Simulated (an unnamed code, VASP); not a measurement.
**One calculation of Ni3F2, two programs**

The input INCAR:

```
SYSTEM = Ni3F2
ALGO = Normal ; EDIFF = 1E-6
EDIFFG = -0.04 ; ENCUT = 600
GGA = PE ; IBRION = 2
ISIF = 3 ; ISMEAR = 0
ISPIN = 2 ; LASPH = .True.
LCHARG = .False. ; LMAXMIX = 4
LORBIT = 11 ; LREAL = .False.
LWAVE = .False. ; MAGMOM = 1 1.02 1.02 0 0
NELM = 150 ; NSW = 90
PREC = Accurate ; SIGMA = 0.1
```

Contents of KPOINTS:

```
k-points
0
Gamma
  6 6 4
  0 0 0
```

File POSCAR:

```
Ni3F2
1.0
    3.3194695048      0.0000000000      0.0000000000
   -1.6597347524      2.8747449182      0.0000000000
    0.0000000000      0.0000000000      5.1645553462
Ni F
3 2
Direct
    0.0000000000      0.0000000000      0.0000000000
    0.3333333333      0.6666666667      0.6450000000
    0.6666666667      0.3333333333      0.3550000000
    0.3333333333      0.6666666667      0.2450000000
    0.6666666667      0.3333333333      0.7550000000
```

Input for the unnamed code:

```yaml
crystal:
  lattice:
    - [3.3194695048, 0.0, 0.0]
    - [-1.6597347524, 2.8747449182, 0.0]
    - [0.0, 0.0, 5.1645553462]
  atoms:
    - { symbol: Ni, position: [0.0, 0.0, 0.0], spin: 1.0 }
    - { symbol: Ni, position: [0.3333333333, 0.6666666667, 0.645], spin: 1.02 }
    - { symbol: Ni, position: [0.6666666667, 0.3333333333, 0.355], spin: 1.02 }
    - { symbol: F, position: [0.3333333333, 0.6666666667, 0.245] }
    - { symbol: F, position: [0.6666666667, 0.3333333333, 0.755] }
basis:
  ecutwfc: 420
kpoints:
  mp_grid: { grid: [6, 6, 4] }
hamiltonian:
  xc: pbe
scf:
  occupations: { method: gaussian, width: 0.1 }
  lower_state_search: "off"
output:
  forces: true
  stress: true
  eigenvalues: true
  populations: true
magnetization:
  spin_polarized: true
relax:
  adjacent_minimum: "off"
  f_tol: 0.04
  max_steps: 70
  cell: { stress_tol: 0.4 }
```

Alike in both runs: task relaxation of cell and atoms; functional PBE; k mesh 6 × 6 × 4; occupations gaussian, width 0.1 eV; collinear spin.

```csv
,VASP,unnamed code
version,VASP 6.6.1,unnamed code
potentials or method,"VASP PAW PBE potentials, release 64 (Ni, F)","scalar-relativistic, plane waves, PAW"
plane-wave cutoff (eV),600,420
valence electrons in the cell,44,68
```

```tsv
	VASP	unnamed code	unnamed code less VASP
gap on the k mesh at the Fermi level, each at its own relaxed structure (eV)	none	none	-
net moment per atom (μB)	0.62	0.62	+0.007
size of the moment on the site where the two differ most (μB)	1.38	1.46	+0.082
relaxed volume (Å³/atom)	11.78	12.22	+0.433
relaxed length of the cell vector where the two differ most in proportion (Å)	7.120	9.404	+2.2834
```

Site moments also hang on the region over which each program counts them. A gap of «none» marks a metal or a gap that the smearing closes. One of these differences is far larger than is usual between the two programs; its cause wasn't traced. VASP's potentials hold 44 valence electrons a cell and the unnamed code's 68, so a difference there can come from the potentials and not from the codes.

The k mesh is coarse, so the values compare programs but aren't converged. Noted on VASP's run: the volume moved by over 15 %.

Run times:

|  | unnamed code | VASP |
| --- | --- | --- |
| wall time | 125 s | not given |
| run on | 1 thread | 1 core |
| processor | AMD EPYC 9R45 (Zen 5) | Intel Xeon 6975P-C (Granite Rapids) |
| launch command | `dft run input.yaml --threads 1 --pin off --max-ram 2560MiB --backend cpu --events-out ev --progress --plain --runs-dir out` | `mpirun -np 1 vasp_std > vasp.out` |

Each time is that of a single run on a host shared with other jobs, which can slow it. The unnamed code's time covers its whole relaxation, of 37 steps. The unnamed code was a development build.
